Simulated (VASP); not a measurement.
Input of a VASP 6.6.1 run:

Contents of INCAR:

```
PREC = Accurate
ENCUT = 600
EDIFF = 1E-7
ISMEAR = 0
SIGMA = 0.15
LREAL = F
LASPH = T
NELM = 60
ALGO = Normal
ISIF = 3
LWAVE = F
LCHARG = F
GGA = PE
IBRION = 2
NSW = 36
EDIFFG = -0.08
```

Contents of KPOINTS:

```
Automatic mesh
0
Gamma
  3 3 2
```

File POSCAR:

```
MgSnO2
1.0
    3.7000000000      0.0000000000      0.0000000000
    0.0000000000      3.7000000000      0.0000000000
    0.0000000000      0.0000000000      8.3000000000
Mg Sn O
2 2 4
Direct
    0.0000000000      0.5000000000      0.6060000000
    0.5000000000      0.0000000000      0.3940000000
    0.0000000000      0.5000000000      0.1480000000
    0.5000000000      0.0000000000      0.8520000000
    0.5000000000      0.5000000000      0.5000000000
    0.0000000000      0.0000000000      0.5000000000
    0.5000000000      0.5000000000      0.0000000000
    0.0000000000      0.0000000000      0.0000000000
```

Potentials or basis: VASP PAW PBE potentials, release 64 (Mg, Sn_d, O).

Launch:

```console
$ cat potpaw_PBE.64/Mg/POTCAR potpaw_PBE.64/Sn_d/POTCAR potpaw_PBE.64/O/POTCAR > POTCAR
$ mpirun -np 1 vasp_std > vasp.out
```

Q: Estimate the band gap on the k mesh.

A: 1.83 eV.

Q: Estimate the relaxed cell.

A: a = 3.955 Å, b = 3.955 Å, c = 9.320 Å, α = 90.00°, β = 90.00°, γ = 90.00°.

Q: Estimate the space group after relaxing (to 0.1 Å).

A: P4/nmm (No. 129).

Step by step:
```tsv
step	energy change (eV)	largest force (eV/Å)	pressure (GPa)	volume (Å³)
1	0.0000	2.8438	6.29	113.63
2	-1.0939	2.6757	-0.14	122.99
3	-1.6128	1.8860	-6.33	134.70
4	-2.2662	1.0409	-1.48	130.68
5	-2.4217	0.9409	3.54	127.07
6	-2.6327	0.2943	0.92	131.53
7	-2.7004	0.4269	-1.61	136.01
8	-2.8044	0.2772	0.86	135.49
9	-2.8087	0.2338	1.54	135.31
10	-2.8431	0.2851	0.23	139.37
11	-2.8484	0.3258	-0.54	142.00
12	-2.8576	0.1532	0.82	142.71
13	-2.8594	0.1641	0.42	142.51
14	-2.8647	0.1445	0.01	144.03
15	-2.8667	0.1271	-0.41	145.67
16	-2.8696	0.0780	0.07	145.78
```

Caveat: the k points lie up to 0.53 Å⁻¹ apart in the final cell; the volume moved by over 15 % at a fixed basis, so the end points are rough; spin-orbit coupling is left out, which moves the levels of the heavy elements; the relaxation stopped at a loose force limit of 0.08 eV/Å, so its end isn't a converged minimum. A k mesh can miss the band edges.

Cost: the PBE cell relaxation behind this (8 atoms in its input) took 15 min on one MPI rank of Intel Xeon 8259CL. The host was shared with other jobs.
